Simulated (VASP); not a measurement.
# GaN in VASP: single point with LDA

Aim: the single point of GaN with LDA.

All numbers are computed with VASP 6.6.1; they aren't measurements. Logs are shortened: lines on timing, memory, paths and dates and some standing lists are left out, and cuts for length are marked.

## 1. The cell of the first run

The cell holds a slab with vacuum, 2 atoms: a = 3.275 Å, b = 3.275 Å, c = 28.000 Å, α = 90.00°, β = 90.00°, γ = 120.00°.

## 2. Single point, LDA

The input, INCAR:

```
PREC     = Accurate       # precision mode
ENCUT    = 520            # plane-wave cutoff, eV
EDIFF    = 1E-6           # SCF threshold, eV
ISMEAR   = 0              # smearing method
SIGMA    = 0.1            # smearing width, eV
LREAL    = False          # projectors in reciprocal space
LASPH    = True           # aspherical terms in the spheres
NELM     = 120            # most SCF steps
ALGO     = Normal         # electronic algorithm
ISIF     = 2              # what is computed and relaxed
LWAVE    = False          # write WAVECAR
LCHARG   = False          # write CHGCAR
LDIPOL   = True         
IDIPOL   = 3            
DIPOL    = 0.5 0.5 0.500
NBANDS   = 16             # bands
GGA_COMPAT= False        
NELMDL   = -8
```

The input, KPOINTS:

```
Automatic mesh
0
Gamma
  6 6 1
```

The input, POSCAR:

```
GaN
1.0
    3.2753186105      0.0000000000      0.0000000000
   -1.6376593052      2.8365091221      0.0000000000
    0.0000000000      0.0000000000     28.0000000000
Ga N
1 1
Direct
    0.3333333333      0.6666666667      0.5068928571
    0.6666666667      0.3333333333      0.4931071429
```

Potentials or basis: VASP PAW LDA potentials, release 64 (Ga_d, N).

The run is started by

```bash
$ cat potpaw_LDA.64/Ga_d/POTCAR potpaw_LDA.64/N/POTCAR > POTCAR
$ mpirun -np 1 vasp_std > vasp.out
```

OUTCAR:

```text
PREC = Accurate
   ENCUT = 520
   EDIFF = 1E-6
   ISMEAR = 0
   LREAL = False
   LASPH = True
   NELM = 120
   ISIF = 2
   NELMDL = -8

 ion  position               nearest neighbor table
   1  0.333  0.667  0.507-   2 1.93   2 1.93   2 1.93
   2  0.667  0.333  0.493-   1 1.93   1 1.93   1 1.93

  LATTYP: Found a hexagonal cell.
 ALAT       =     3.2753186105
 C/A-ratio  =     8.5487866464

  Lattice vectors:

 A1 = (   3.2753186105,   0.0000000000,   0.0000000000)
 A2 = (  -1.6376593052,   2.8365091221,   0.0000000000)
 A3 = (   0.0000000000,   0.0000000000,  28.0000000000)

Analysis of symmetry for initial positions (statically):
=====================================================================
 Subroutine PRICEL returns:
 Original cell was already a primitive cell.

 Routine SETGRP: Setting up the symmetry group for a
 hexagonal supercell.

 Subroutine GETGRP returns: Found  6 space group operations
 (whereof  6 operations were pure point group operations)
 out of a pool of 24 trial point group operations.

The static configuration has the point symmetry C_3v.

Analysis of symmetry for dynamics (positions and initial velocities):
=====================================================================
 Subroutine PRICEL returns:
 Original cell was already a primitive cell.

 Routine SETGRP: Setting up the symmetry group for a
 hexagonal supercell.

 Subroutine GETGRP returns: Found  6 space group operations
 (whereof  6 operations were pure point group operations)
 out of a pool of 24 trial point group operations.

The dynamic configuration has the point symmetry C_3v.

 Subroutine INISYM returns: Found  6 space group operations
 (whereof  6 operations are pure point group operations),
 and found     1 'primitive' translations

----------------------------------------------------------------------------------------

                                     Primitive cell

  volume of cell :     260.1332

  direct lattice vectors                    reciprocal lattice vectors
     3.275318610  0.000000000  0.000000000     0.305313809  0.176273010  0.000000000
    -1.637659305  2.836509122  0.000000000     0.000000000  0.352546019  0.000000000
     0.000000000  0.000000000 28.000000000     0.000000000  0.000000000  0.035714286

  length of vectors
     3.275318610  3.275318610 28.000000000     0.352546019  0.352546019  0.035714286

  position of ions in fractional coordinates (direct lattice)
     0.333333333  0.666666667  0.506892857
[... 65 lines left out ...]
   NFREE  =      0    steps in history (QN), initial steepest desc. (CG)
   ISIF   =      2    stress and relaxation
   ISYM   =      2    0-nonsym 1-usesym 2-fastsym
   POTIM  = 0.5000    time-step for ionic-motion
   TEBEG  =    0.0;   TEEND  =   0.0 temperature during run
   PSTRESS=    0.0 pullay stress
   NELECT =      18.0000    total number of electrons
   NUPDOWN=      -1.0000    fix difference up-down
   EMIN   =  10.00;   EMAX   =-10.00  energy-range for DOS
   EFERMI =   0.00;   METHOD = LEGACY
   ISMEAR =     0;   SIGMA  =   0.10  broadening in eV -4-tet -1-fermi 0-gaus
   EFERMI_NEDOS =   21; number of points for ismear=-14 and -15
   IALGO  =     38    algorithm
   IMIX   =      4    mixing-type and parameters
     AMIX     =   0.40;   BMIX     =  1.00
     AMIX_MAG =   1.60;   BMIX_MAG =  1.00
  volume/ion in A,a.u.               =     130.07       877.73
  Fermi-wavevector in a.u.,A,eV,Ry     =   0.672100  1.270084  6.145998  0.451718
  Thomas-Fermi vector in A             =   1.748118
   LORBIT       =      0    0 simple, 1 ext, 2 COOP (PROOUT), +10 PAW based schemes
   GGA     = CA    functional components
   LHFCALC =     F    Hartree Fock is set to
   AEXX    =    0.0000 exact exchange contribution
   IVDW    =     0    specifies the selected vdW correction
   LEPSILON=     F    determine dielectric tensor
   LRPA    =     F    only Hartree local field effects (RPA)
 non-spin polarized calculation
 Gauss-broadening in eV      SIGMA  =   0.10
  energy-cutoff  :      520.00
  volume of cell :      260.13
 maximum number of plane-waves:      7074
   NGX = 13   NGY = 13   NGZ =105

 number of electron      18.0000009 magnetization

 dipolmoment           0.000000      0.000000     -0.101766 electrons x Angstroem

 Free energy of the ion-electron system (eV)
  ---------------------------------------------------
  ext. energy  EPLUGINS =         0.00000000
  ---------------------------------------------------
  free energy    TOTEN  =       -12.44791833 eV

  energy without entropy =      -12.44791833  energy(sigma->0) =      -12.44791833

 E-fermi :  -4.4908     XC(G=0):  -1.6430

 val. band max:       -4.9778928236   @ k =   0.3333   0.3333   0.0000
 cond. band min:      -3.2447683287   @ k =   0.0000   0.0000   0.0000
 fundamental gap:      1.7331244949
 Fermi energy:        -4.4907585295

 k-point     1 :       0.0000    0.0000    0.0000
  band No.  band energies     occupation
      1     -19.5907      2.00000
      2     -18.3967      2.00000
      3     -18.3967      2.00000
      4     -18.2379      2.00000
      5     -18.2379      2.00000
      6     -17.5214      2.00000
[... 110 lines left out ...]
      3     -18.3364      2.00000
      4     -18.2983      2.00000
      5     -18.1572      2.00000
      6     -15.8310      2.00000
[... 8 lines left out ...]
     15       5.8372      0.00000
     16       6.0869      0.00000

------------------------ aborting loop because EDIFF is reached ----------------------------------------

 vacuum level on the upper side and lower side of the slab       (xc-potential included)        -0.980         0.965

  FORCE on cell =-STRESS in cart. coord.  units (eV):
  Direction    XX          YY          ZZ          XY          YZ          ZX
  --------------------------------------------------------------------------------------
  -------------------------------------------------------------------------------------
  Total       -3.9015318     -3.9015318     -0.7321900     -0.0000000      0.0000000      0.0000000
  in kB      -24.0297896    -24.0297896     -4.5096058     -0.0000000      0.0000000      0.0000000
  external PRESSURE =     -17.5230616 kB  Pullay stress =       0.0000000 kB

 VOLUME and BASIS-vectors are now :
 -----------------------------------------------------------------------------
  energy-cutoff  :      520.00
  volume of cell :      260.13
      direct lattice vectors                 reciprocal lattice vectors
     3.275318610  0.000000000  0.000000000     0.305313809  0.176273010  0.000000000
    -1.637659305  2.836509122  0.000000000     0.000000000  0.352546019  0.000000000
     0.000000000  0.000000000 28.000000000     0.000000000  0.000000000  0.035714286

 POSITION                                       TOTAL-FORCE (eV/Angst)
 -----------------------------------------------------------------------------------
     -0.00000      1.89101     14.19300         0.000000      0.000000     -1.873933
      1.63766      0.94550     13.80700        -0.000000     -0.000000      1.873933
 -----------------------------------------------------------------------------------
    total drift:                               -0.000000     -0.000001      0.000796

  FREE ENERGIE OF THE ION-ELECTRON SYSTEM (eV)
  ---------------------------------------------------
  free  energy   TOTEN  =       -12.4479183282 eV

  energy  without entropy=      -12.4479183282  energy(sigma->0) =      -12.44791833

 vacuum level on the upper side and lower side of the slab        -0.066         1.917
```

Run time: 41 s. Hardware: 1 thread of Intel Xeon 8481C, shared host; peak memory 0.27 GiB.

Results:

| Item | Value |
| --- | --- |
| Free energy | -12.4479 eV |
| Largest force | 1.874 eV/Å |
| Band gap on the k mesh | 1.73 eV (least direct gap 1.90 eV) |

Forces in eV/Å, atoms in the order of the input:
```
Ga   0.000  0.000 -1.874
N    0.000  0.000  1.874
```
